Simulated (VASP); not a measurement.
# Co (P6_3/mmc) in VASP: single point with PBEsol

Aim: the single point of Co with PBEsol.

All numbers are computed with VASP 6.6.1; they aren't measurements. Logs are shortened: lines on timing, memory, paths and dates and some standing lists are left out, and cuts for length are marked.

### 1 The cell of the first run

The structure is hexagonal, space group P6_3/mmc (No. 194). The conventional cell has a = 2.468 Å, b = 2.468 Å, c = 8.052 Å, α = 90.00°, β = 90.00°, γ = 120.00°. Within 3.3 Å of Co (site symmetry -3m) lie 12 Co at 2.47 Å. Within 3.3 Å of Co (site symmetry -6m2) lie 12 Co at 2.47 Å.

### 2 Single point, PBEsol, collinear spin, ferromagnetic start

INCAR

```
PREC     = Accurate       # precision mode
ENCUT    = 520            # plane-wave cutoff, eV
EDIFF    = 1E-6           # SCF threshold, eV
ISMEAR   = 0              # smearing method
SIGMA    = 0.1            # smearing width, eV
LREAL    = False          # projectors in reciprocal space
LASPH    = True           # aspherical terms in the spheres
NELM     = 150            # most SCF steps
ALGO     = Normal         # electronic algorithm
ISIF     = 2              # what is computed and relaxed
LWAVE    = False          # write WAVECAR
LCHARG   = True           # write CHGCAR
ISPIN    = 2              # spin polarisation
MAGMOM   = 3 3 3 3        # initial moments
LORBIT   = 11             # projections on sites
LMAXMIX  = 4              # l up to which the mixer works
GGA      = PS             # functional
LELF     = True           # ELF
LVHAR    = True         
NBANDS   = 30             # bands
```

KPOINTS

```
regular mesh
0
Gamma
  12 12 2
```

POSCAR

```
Co
1.0
    2.4683240452      0.0000000000      0.0000000000
   -1.2341620226      2.1376313279      0.0000000000
    0.0000000000      0.0000000000      8.0515642481
Co
4
Direct
    0.0000000000      0.0000000000      0.0000000000
    0.3333333333      0.6666666667      0.2500000000
    0.0000000000      0.0000000000      0.5000000000
    0.6666666667      0.3333333333      0.7500000000
```

Potentials or basis: VASP PAW PBE potentials, release 64 (Co).

Run with:

```
cat potpaw_PBE.64/Co/POTCAR > POTCAR
mpirun -np 1 vasp_std > vasp.out
```

OUTCAR:

```text
PREC = Accurate
   ENCUT = 520
   EDIFF = 1E-6
   ISMEAR = 0
   LREAL = False
   LASPH = True
   NELM = 150
   ISIF = 2
   ISPIN = 2
   LORBIT = 11
   GGA = PS

 ion  position               nearest neighbor table
   1  0.000  0.000  0.000-   2 2.47   4 2.47   2 2.47   4 2.47   4 2.47   2 2.47
   2  0.333  0.667  0.250-   1 2.47   3 2.47   1 2.47   3 2.47   1 2.47   3 2.47
   3  0.000  0.000  0.500-   2 2.47   4 2.47   2 2.47   4 2.47   4 2.47   2 2.47
   4  0.667  0.333  0.750-   1 2.47   3 2.47   1 2.47   3 2.47   1 2.47   3 2.47

  LATTYP: Found a hexagonal cell.
 ALAT       =     2.4683240452
 C/A-ratio  =     3.2619559266

  Lattice vectors:

 A1 = (   2.4683240452,   0.0000000000,   0.0000000000)
 A2 = (  -1.2341620226,   2.1376313279,   0.0000000000)
 A3 = (   0.0000000000,   0.0000000000,   8.0515642481)

Analysis of symmetry for initial positions (statically):
=====================================================================
 Subroutine PRICEL returns:
 Original cell was already a primitive cell.

 Routine SETGRP: Setting up the symmetry group for a
 hexagonal supercell.

 Subroutine GETGRP returns: Found 24 space group operations
 (whereof 12 operations were pure point group operations)
 out of a pool of 24 trial point group operations.

The static configuration has the point symmetry D_3d.
 The point group associated with its full space group is D_6h.

Analysis of symmetry for dynamics (positions and initial velocities):
=====================================================================
 Subroutine PRICEL returns:
 Original cell was already a primitive cell.

 Routine SETGRP: Setting up the symmetry group for a
 hexagonal supercell.

 Subroutine GETGRP returns: Found 24 space group operations
 (whereof 12 operations were pure point group operations)
 out of a pool of 24 trial point group operations.

The dynamic configuration has the point symmetry D_3d.
 The point group associated with its full space group is D_6h.

Analysis of structural, dynamic, and magnetic symmetry:
=====================================================================
 Subroutine PRICEL returns:
 Original cell was already a primitive cell.

 Routine SETGRP: Setting up the symmetry group for a
 hexagonal supercell.

 Subroutine GETGRP returns: Found 24 space group operations
 (whereof 12 operations were pure point group operations)
 out of a pool of 24 trial point group operations.

The overall configuration has the point symmetry D_3d.
 The point group associated with its full space group is D_6h.

 Subroutine INISYM returns: Found 24 space group operations
 (whereof 12 operations are pure point group operations),
 and found     1 'primitive' translations

----------------------------------------------------------------------------------------

                                     Primitive cell

  volume of cell :      42.4830

  direct lattice vectors                    reciprocal lattice vectors
     2.468324045  0.000000000  0.000000000     0.405133192  0.233903758  0.000000000
    -1.234162023  2.137631328  0.000000000     0.000000000  0.467807515  0.000000000
     0.000000000  0.000000000  8.051564248     0.000000000  0.000000000  0.124199468

  length of vectors
     2.468324045  2.468324045  8.051564248     0.467807515  0.467807515  0.124199468

  position of ions in fractional coordinates (direct lattice)
     0.000000000  0.000000000  0.000000000
     0.333333333  0.666666667  0.250000000
     0.000000000  0.000000000  0.500000000
     0.666666667  0.333333333  0.750000000

  ion indices of the primitive-cell ions
   primitive index   ion index
                 1           1
                 2           2
                 3           3
                 4           4

----------------------------------------------------------------------------------------

 KPOINTS: regular mesh

Automatic generation of k-mesh.
 Grid dimensions read from file:
 generate k-points for:   12   12    2

 Generating k-lattice:

  Cartesian coordinates                     Fractional coordinates (reciprocal lattice)
     0.033761099  0.019491980  0.000000000     0.083333333  0.000000000  0.000000000
     0.000000000  0.038983960  0.000000000     0.000000000  0.083333333  0.000000000
     0.000000000  0.000000000  0.062099734     0.000000000  0.000000000  0.500000000

  Length of vectors
     0.038983960  0.038983960  0.062099734

  Shift w.r.t. Gamma in fractional coordinates (k-lattice)
     0.000000000  0.000000000  0.000000000

 Subroutine IBZKPT returns following result:
 ===========================================

 Found     38 irreducible k-points:

 Following reciprocal coordinates:
            Coordinates               Weight
  0.000000  0.000000  0.000000      1.000000
  0.083333 -0.000000  0.000000      6.000000
  0.166667 -0.000000  0.000000      6.000000
  0.250000 -0.000000  0.000000      6.000000
  0.333333 -0.000000  0.000000      6.000000
  0.416667  0.000000  0.000000      6.000000
[... 16 lines left out ...]
  0.250000 -0.000000  0.500000      6.000000
  0.333333 -0.000000  0.500000      6.000000
 [... further k-points ...]
   k-points           NKPTS =     38   k-points in BZ     NKDIM =     38   number of bands    NBANDS=     30
   number of dos      NEDOS =    301   number of ions     NIONS =      4
   total plane-waves  NPLWV =  19440
   dimension x,y,z NGX =    18 NGY =   18 NGZ =   60
   dimension x,y,z NGXF=    36 NGYF=   36 NGZF=  120
   ions per type =               4
   NGX,Y,Z   is equivalent  to a cutoff of  12.12, 12.12, 12.39 a.u.
   NGXF,Y,Z  is equivalent  to a cutoff of  24.25, 24.25, 24.78 a.u.
 SYSTEM =  unknown system
   PREC   = accura    normal or accurate (medium, high low for compatibility)
   ISTART =      0    job   : 0-new  1-cont  2-samecut
   ICHARG =      2    charge: 1-file 2-atom 10-const
   ISPIN  =      2    spin polarized calculation?
   LNONCOLLINEAR =      F non collinear calculations
   LSORBIT =      F    spin-orbit coupling
   LASPH  =      T    aspherical Exc in radial PAW
   ENCUT  =  520.0 eV  38.22 Ry    6.18 a.u.   4.59  4.59 14.97*2*pi/ulx,y,z
   NELM   =    150;   NELMIN=  2; NELMDL= -5     # of ELM steps
   EDIFF  = 0.1E-05   stopping-criterion for ELM
   LREAL  =      F    real-space projection
   EDIFFG = 0.1E-04   stopping-criterion for IOM
   NSW    =      0    number of steps for IOM
   IBRION =     -1    ionic relax: 0-MD 1-quasi-New 2-CG
   NFREE  =      0    steps in history (QN), initial steepest desc. (CG)
   ISIF   =      2    stress and relaxation
   ISYM   =      2    0-nonsym 1-usesym 2-fastsym
   POTIM  = 0.5000    time-step for ionic-motion
   TEBEG  =    0.0;   TEEND  =   0.0 temperature during run
   PSTRESS=    0.0 pullay stress
   NELECT =      36.0000    total number of electrons
   NUPDOWN=      -1.0000    fix difference up-down
   EMIN   =  10.00;   EMAX   =-10.00  energy-range for DOS
   EFERMI =   0.00;   METHOD = LEGACY
   ISMEAR =     0;   SIGMA  =   0.10  broadening in eV -4-tet -1-fermi 0-gaus
   EFERMI_NEDOS =   21; number of points for ismear=-14 and -15
   IALGO  =     38    algorithm
   IMIX   =      4    mixing-type and parameters
     AMIX     =   0.40;   BMIX     =  1.00
     AMIX_MAG =   1.60;   BMIX_MAG =  1.00
  volume/ion in A,a.u.               =      10.62        71.67
  Fermi-wavevector in a.u.,A,eV,Ry     =   1.549187  2.927539 32.653726  2.399981
  Thomas-Fermi vector in A             =   2.654030
   LORBIT       =     11    0 simple, 1 ext, 2 COOP (PROOUT), +10 PAW based schemes
   GGA     = PS    functional components
   LHFCALC =     F    Hartree Fock is set to
   AEXX    =    0.0000 exact exchange contribution
   IVDW    =     0    specifies the selected vdW correction
   LEPSILON=     F    determine dielectric tensor
   LRPA    =     F    only Hartree local field effects (RPA)
 spin polarized calculation
 Gauss-broadening in eV      SIGMA  =   0.10
  energy-cutoff  :      520.00
  volume of cell :       42.48
 maximum number of plane-waves:      1164
   NGX =  9   NGY =  9   NGZ = 29

 number of electron      36.0000000 magnetization      12.0000000

 number of electron      35.9999976 magnetization       6.7027228

 Free energy of the ion-electron system (eV)
  ---------------------------------------------------
  ext. energy  EPLUGINS =         0.00000000
  ---------------------------------------------------
  free energy    TOTEN  =       -30.88462565 eV

  energy without entropy =      -30.86212934  energy(sigma->0) =      -30.87337750

 E-fermi :  10.4271     XC(G=0): -13.7062

 val. band max:       10.4242520916   @ k =   0.1667   0.0833   0.0000
 cond. band min:      10.4395165117   @ k =   0.1667   0.0833   0.0000
 fundamental gap:      0.0152644201
 Fermi energy:        10.4271431574

 spin component 1

 k-point     1 :       0.0000    0.0000    0.0000
  band No.  band energies     occupation
      1       1.2613      1.00000
      2       3.5030      1.00000
      3       3.5217      1.00000
      4       5.1020      1.00000
      5       7.3445      1.00000
      6       7.3746      1.00000
[... 781 lines left out ...]
     29      24.7029      0.00000
     30      24.7029      0.00000

 [... further k-points ...]

 spin component 2

 k-point     1 :       0.0000    0.0000    0.0000
  band No.  band energies     occupation
      1       1.3559      1.00000
      2       3.6776      1.00000
      3       3.6789      1.00000
      4       6.0808      1.00000
      5       8.7253      1.00000
      6       8.7889      1.00000
[... 781 lines left out ...]
     29      25.2599      0.00000
     30      25.2599      0.00000

 [... further k-points ...]

------------------------ aborting loop because EDIFF is reached ----------------------------------------

  FORCE on cell =-STRESS in cart. coord.  units (eV):
  Direction    XX          YY          ZZ          XY          YZ          ZX
  --------------------------------------------------------------------------------------
  -------------------------------------------------------------------------------------
  Total       -0.9298184     -0.9298184     -1.7135343     -0.0000000      0.0000000      0.0000000
  in kB      -35.0665841    -35.0665841    -64.6231521     -0.0000000      0.0000000      0.0000000
  external PRESSURE =     -44.9187735 kB  Pullay stress =       0.0000000 kB

 VOLUME and BASIS-vectors are now :
 -----------------------------------------------------------------------------
  energy-cutoff  :      520.00
  volume of cell :       42.48
      direct lattice vectors                 reciprocal lattice vectors
     2.468324045  0.000000000  0.000000000     0.405133192  0.233903758  0.000000000
    -1.234162023  2.137631328  0.000000000     0.000000000  0.467807515  0.000000000
     0.000000000  0.000000000  8.051564248     0.000000000  0.000000000  0.124199468

 POSITION                                       TOTAL-FORCE (eV/Angst)
 -----------------------------------------------------------------------------------
      0.00000      0.00000      0.00000         0.000000      0.000000     -0.000000
     -0.00000      1.42509      2.01289        -0.000000     -0.000000     -0.000000
      0.00000      0.00000      4.02578         0.000000      0.000000     -0.000000
      1.23416      0.71254      6.03867         0.000000      0.000000      0.000000
 -----------------------------------------------------------------------------------
    total drift:                                0.000000     -0.000000      0.000000

  FREE ENERGIE OF THE ION-ELECTRON SYSTEM (eV)
  ---------------------------------------------------
  free  energy   TOTEN  =       -30.8846256480 eV

  energy  without entropy=      -30.8621293436  energy(sigma->0) =      -30.87337750

 total charge

# of ion       s       p       d       tot
------------------------------------------
    1        0.502   0.546   7.267   8.315
    2        0.502   0.548   7.259   8.309
    3        0.502   0.546   7.267   8.315
    4        0.502   0.548   7.259   8.309
--------------------------------------------------
tot          2.007   2.188  29.052  33.248

 magnetization (x)

# of ion       s       p       d       tot
------------------------------------------
    1       -0.012  -0.045   1.732   1.676
    2       -0.012  -0.046   1.749   1.691
    3       -0.012  -0.045   1.732   1.676
    4       -0.012  -0.046   1.749   1.691
--------------------------------------------------
tot         -0.047  -0.182   6.963   6.734
```

Run time: 48 s. Hardware: 1 thread of Intel Xeon 6975P-C (Granite Rapids), shared host; peak memory 0.2 GiB.

What came out:

* Free energy: -30.8846 eV
* Pressure: -4.5 GPa
* Net moment: 6.70 μB per cell
* Site moments: Co +1.68, +1.69 μB
* Valence electrons inside the program's atomic spheres: Co 8.31

Caveat: the k points lie up to 0.39 Å⁻¹ apart; the PAW data sets were made with another functional, which shifts forces and pressure a little.
